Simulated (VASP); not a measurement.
# RaTe (P6_3/mmc) in VASP: relaxation of shape and atoms at fixed volume with PBEsol

Aim: the relaxation of shape and atoms at fixed volume of RaTe with PBEsol.

Everything below comes from runs of VASP 6.6.1. Logs are shortened: lines on timing, memory, paths and dates and some standing lists are left out, and cuts for length are marked.

### 1 The cell of the first run

The structure is hexagonal, space group P6_3/mmc (No. 194). Conventional cell: a = 5.355 Å, b = 5.355 Å, c = 9.208 Å, α = 90.00°, β = 90.00°, γ = 120.00°. Within 5.1 Å of Ra (site symmetry -3m) lie 6 Te at 3.85 Å and 2 Ra at 4.60 Å. Te (site symmetry -6m2) has 6 Ra at 3.85 Å within 5.1 Å.

### 2 Relaxation of shape and atoms at fixed volume, PBEsol (57.16 Å³/atom)

The input, INCAR:

```
  ALGO = Normal
  EDIFF = 1E-6
  EDIFFG = -0.01
  ENCUT = 600
  GGA = PS
  IBRION = 2
  ISIF = 4
  ISMEAR = 0
  LASPH = True
  LCHARG = False
  LREAL = False
  LWAVE = False
  NELM = 100
  NSW = 60
  PREC = Accurate
  SIGMA = 0.05
```

The input, KPOINTS:

```
k-points
0
Gamma
  4 4 4
```

The input, POSCAR:

```
RaTe
1.0
    5.3545581584      0.0000000000      0.0000000000
   -2.6772790792      4.6371833912      0.0000000000
    0.0000000000      0.0000000000      9.2081420909
Ra Te
2 2
Direct
    0.0000000000      0.0000000000      0.0000000000
    0.0000000000      0.0000000000      0.5000000000
    0.3333333333      0.6666666667      0.2500000000
    0.6666666667      0.3333333333      0.7500000000
```

Potentials or basis: VASP PAW PBE potentials, release 64 (Ra_sv, Te).

The run is started by

```
$ cat potpaw_PBE.64/Ra_sv/POTCAR potpaw_PBE.64/Te/POTCAR > POTCAR
$ mpirun -np 1 vasp_std > vasp.out
```

OUTCAR:

```text
EDIFF = 1E-6
   EDIFFG = -0.01
   ENCUT = 600
   GGA = PS
   IBRION = 2
   ISIF = 4
   ISMEAR = 0
   LASPH = True
   LREAL = False
   NELM = 100
   NSW = 60
   PREC = Accurate

 ion  position               nearest neighbor table
   1  0.000  0.000  0.000-
   2  0.000  0.000  0.500-
   3  0.333  0.667  0.250-
   4  0.667  0.333  0.750-

  LATTYP: Found a hexagonal cell.
 ALAT       =     5.3545581584
 C/A-ratio  =     1.7196828979

  Lattice vectors:

 A1 = (   5.3545581584,   0.0000000000,   0.0000000000)
 A2 = (  -2.6772790792,   4.6371833912,   0.0000000000)
 A3 = (   0.0000000000,   0.0000000000,   9.2081420909)

Analysis of symmetry for initial positions (statically):
=====================================================================
 Subroutine PRICEL returns:
 Original cell was already a primitive cell.

 Routine SETGRP: Setting up the symmetry group for a
 hexagonal supercell.

 Subroutine GETGRP returns: Found 24 space group operations
 (whereof 12 operations were pure point group operations)
 out of a pool of 24 trial point group operations.

The static configuration has the point symmetry D_3d.
 The point group associated with its full space group is D_6h.

Analysis of symmetry for dynamics (positions and initial velocities):
=====================================================================
 Subroutine PRICEL returns:
 Original cell was already a primitive cell.

 Routine SETGRP: Setting up the symmetry group for a
 hexagonal supercell.

 Subroutine GETGRP returns: Found 24 space group operations
 (whereof 12 operations were pure point group operations)
 out of a pool of 24 trial point group operations.

The dynamic configuration has the point symmetry D_3d.
 The point group associated with its full space group is D_6h.

 Subroutine INISYM returns: Found 24 space group operations
 (whereof 12 operations are pure point group operations),
 and found     1 'primitive' translations

----------------------------------------------------------------------------------------

                                     Primitive cell

  volume of cell :     228.6388

  direct lattice vectors                    reciprocal lattice vectors
     5.354558158  0.000000000  0.000000000     0.186756773  0.107824073  0.000000000
    -2.677279079  4.637183391  0.000000000     0.000000000  0.215648146  0.000000000
     0.000000000  0.000000000  9.208142091     0.000000000  0.000000000  0.108599541

  length of vectors
     5.354558158  5.354558158  9.208142091     0.215648146  0.215648146  0.108599541

  position of ions in fractional coordinates (direct lattice)
     0.000000000  0.000000000  0.000000000
     0.000000000  0.000000000  0.500000000
     0.333333333  0.666666667  0.250000000
     0.666666667  0.333333333  0.750000000

  ion indices of the primitive-cell ions
   primitive index   ion index
                 1           1
                 2           2
                 3           3
                 4           4

----------------------------------------------------------------------------------------

 KPOINTS: k-points

Automatic generation of k-mesh.
 Grid dimensions read from file:
 generate k-points for:    4    4    4

 Generating k-lattice:

  Cartesian coordinates                     Fractional coordinates (reciprocal lattice)
     0.046689193  0.026956018  0.000000000     0.250000000  0.000000000  0.000000000
     0.000000000  0.053912036  0.000000000     0.000000000  0.250000000  0.000000000
     0.000000000  0.000000000  0.027149885     0.000000000  0.000000000  0.250000000

  Length of vectors
[... 41 lines left out ...]
   NELM   =    100;   NELMIN=  2; NELMDL= -5     # of ELM steps
   EDIFF  = 0.1E-05   stopping-criterion for ELM
   LREAL  =      F    real-space projection
   EDIFFG = -.1E-01   stopping-criterion for IOM
   NSW    =     60    number of steps for IOM
   IBRION =      2    ionic relax: 0-MD 1-quasi-New 2-CG
   NFREE  =      1    steps in history (QN), initial steepest desc. (CG)
   ISIF   =      4    stress and relaxation
   ISYM   =      2    0-nonsym 1-usesym 2-fastsym
   POTIM  = 0.5000    time-step for ionic-motion
   TEBEG  =    0.0;   TEEND  =   0.0 temperature during run
   PSTRESS=    0.0 pullay stress
   NELECT =      32.0000    total number of electrons
   NUPDOWN=      -1.0000    fix difference up-down
   EMIN   =  10.00;   EMAX   =-10.00  energy-range for DOS
[... 5 lines left out ...]
     AMIX     =   0.40;   BMIX     =  1.00
     AMIX_MAG =   1.60;   BMIX_MAG =  1.00
  volume/ion in A,a.u.               =      57.16       385.73
  Fermi-wavevector in a.u.,A,eV,Ry     =   0.849979  1.606227  9.829723  0.722464
  Thomas-Fermi vector in A             =   1.965884
   LORBIT       =      0    0 simple, 1 ext, 2 COOP (PROOUT), +10 PAW based schemes
   GGA     = PS    functional components
   LHFCALC =     F    Hartree Fock is set to
   AEXX    =    0.0000 exact exchange contribution
   IVDW    =     0    specifies the selected vdW correction
   LEPSILON=     F    determine dielectric tensor
   LRPA    =     F    only Hartree local field effects (RPA)
 conjugate gradient relaxation of ions
 non-spin polarized calculation
 Gauss-broadening in eV      SIGMA  =   0.05
  energy-cutoff  :      600.00
  volume of cell :      228.64
 maximum number of plane-waves:      7680
 NGX is ok and might be reduce to    48
   NGX = 21   NGY = 21   NGZ = 37

--------------------------------------- Ionic step        1  -------------------------------------------

 number of electron      32.0000001 magnetization

 Free energy of the ion-electron system (eV)
  ---------------------------------------------------
  ext. energy  EPLUGINS =         0.00000000
  ---------------------------------------------------
  free energy    TOTEN  =       -15.87100438 eV

  energy without entropy =      -15.87100438  energy(sigma->0) =      -15.87100438

------------------------ aborting loop because EDIFF is reached ----------------------------------------

  FORCE on cell =-STRESS in cart. coord.  units (eV):
  Direction    XX          YY          ZZ          XY          YZ          ZX
  --------------------------------------------------------------------------------------
  -------------------------------------------------------------------------------------
  Total       -5.5968734     -5.5968734     -5.4109537      0.0000000      0.0000000      0.0000000
  in kB      -39.2198691    -39.2198691    -37.9170441      0.0000000      0.0000000      0.0000000
  external PRESSURE =     -38.7855941 kB  Pullay stress =       0.0000000 kB

 VOLUME and BASIS-vectors are now :
 -----------------------------------------------------------------------------
  energy-cutoff  :      600.00
  volume of cell :      228.64
      direct lattice vectors                 reciprocal lattice vectors
     5.354558158  0.000000000  0.000000000     0.186756773  0.107824073  0.000000000
    -2.677279079  4.637183391  0.000000000     0.000000000  0.215648146  0.000000000
     0.000000000  0.000000000  9.208142091     0.000000000  0.000000000  0.108599541

 POSITION                                       TOTAL-FORCE (eV/Angst)
 -----------------------------------------------------------------------------------
      0.00000      0.00000      0.00000         0.000000      0.000000     -0.000000
      0.00000      0.00000      4.60407         0.000000      0.000000     -0.000000
     -0.00000      3.09146      2.30204         0.000000      0.000000      0.000000
      2.67728      1.54573      6.90611        -0.000000     -0.000000      0.000000
 -----------------------------------------------------------------------------------
    total drift:                                0.000000     -0.000000     -0.000000

  FREE ENERGIE OF THE ION-ELECTRON SYSTEM (eV)
  ---------------------------------------------------
  free  energy   TOTEN  =       -15.8710043810 eV

  energy  without entropy=      -15.8710043810  energy(sigma->0) =      -15.87100438

--------------------------------------- Ionic step        2  -------------------------------------------

 number of electron      32.0000001 magnetization

 Free energy of the ion-electron system (eV)
  ---------------------------------------------------
  ext. energy  EPLUGINS =         0.00000000
  ---------------------------------------------------
  free energy    TOTEN  =       -15.87120574 eV

  energy without entropy =      -15.87120574  energy(sigma->0) =      -15.87120574

 E-fermi :   1.7665     XC(G=0):  -7.5582

 val. band max:        1.4466952522   @ k =   0.0000   0.0000   0.0000
 cond. band min:       3.0095950497   @ k =   0.0000   0.0000   0.0000
 fundamental gap:      1.5628997975
 Fermi energy:         1.7664633314

 k-point     1 :       0.0000    0.0000    0.0000
  band No.  band energies     occupation
      1     -28.1116      2.00000
      2     -28.1035      2.00000
      3     -10.0726      2.00000
      4      -9.7248      2.00000
      5      -9.7248      2.00000
      6      -9.6874      2.00000
[... 265 lines left out ...]
     19       5.1223      0.00000
     20       5.1223      0.00000

------------------------ aborting loop because EDIFF is reached ----------------------------------------

  FORCE on cell =-STRESS in cart. coord.  units (eV):
  Direction    XX          YY          ZZ          XY          YZ          ZX
  --------------------------------------------------------------------------------------
  -------------------------------------------------------------------------------------
  Total       -5.5009179     -5.5009179     -5.4834820      0.0000000      0.0000000      0.0000000
  in kB      -38.5474648    -38.5474648    -38.4252832      0.0000000      0.0000000      0.0000000
  external PRESSURE =     -38.5067376 kB  Pullay stress =       0.0000000 kB

 VOLUME and BASIS-vectors are now :
 -----------------------------------------------------------------------------
  energy-cutoff  :      600.00
  volume of cell :      228.64
      direct lattice vectors                 reciprocal lattice vectors
     5.350558944 -0.000000000  0.000000000     0.186896362  0.107904665 -0.000000000
    -2.675279472  4.633719970 -0.000000000     0.000000000  0.215809330 -0.000000000
     0.000000000  0.000000000  9.221912277    -0.000000000  0.000000000  0.108437379

 POSITION                                       TOTAL-FORCE (eV/Angst)
 -----------------------------------------------------------------------------------
      0.00000      0.00000      9.22191        -0.000000      0.000000     -0.000000
      0.00000      0.00000      4.61096         0.000000      0.000000     -0.000000
     -0.00000      3.08915      2.30548        -0.000000     -0.000000     -0.000000
      2.67528      1.54457      6.91643         0.000000      0.000000      0.000000
 -----------------------------------------------------------------------------------
    total drift:                                0.000000     -0.000000     -0.000000

  FREE ENERGIE OF THE ION-ELECTRON SYSTEM (eV)
  ---------------------------------------------------
  free  energy   TOTEN  =       -15.8712057444 eV

  energy  without entropy=      -15.8712057444  energy(sigma->0) =      -15.87120574

 reached required accuracy - stopping structural energy minimisation
```

Wall time 81 s (1 thread of AMD EPYC 9R45 (Zen 5), shared host); peak memory 0.49 GiB.

Results:

| Quantity | Value |
| --- | --- |
| Free energy | -15.8712 eV |
| Energy gained by relaxing | 0.1 meV/atom |
| Ionic steps | 2 |
| Pressure after relaxing | -3.9 GPa |
| Band gap on the k mesh | 1.56 eV |

Step by step:
```
step  energy change (eV)  largest force (eV/Å)  pressure (GPa)  volume (Å³)
   1              0.0000                0.0000           -3.88       228.64
   2             -0.0002                0.0000           -3.85       228.64
```

Final structure:
```
Ra Te
1.0
     5.35056    0.00000    0.00000
    -2.67528    4.63372    0.00000
     0.00000    0.00000    9.22191
Ra Te
2 2
Direct
  0.00000 0.00000 0.00000
  0.00000 0.00000 0.50000
  0.33333 0.66667 0.25000
  0.66667 0.33333 0.75000
```

Caveat: the PAW data sets were made with another functional, which shifts forces and pressure a little; spin-orbit coupling is left out, which moves the levels of the heavy elements.
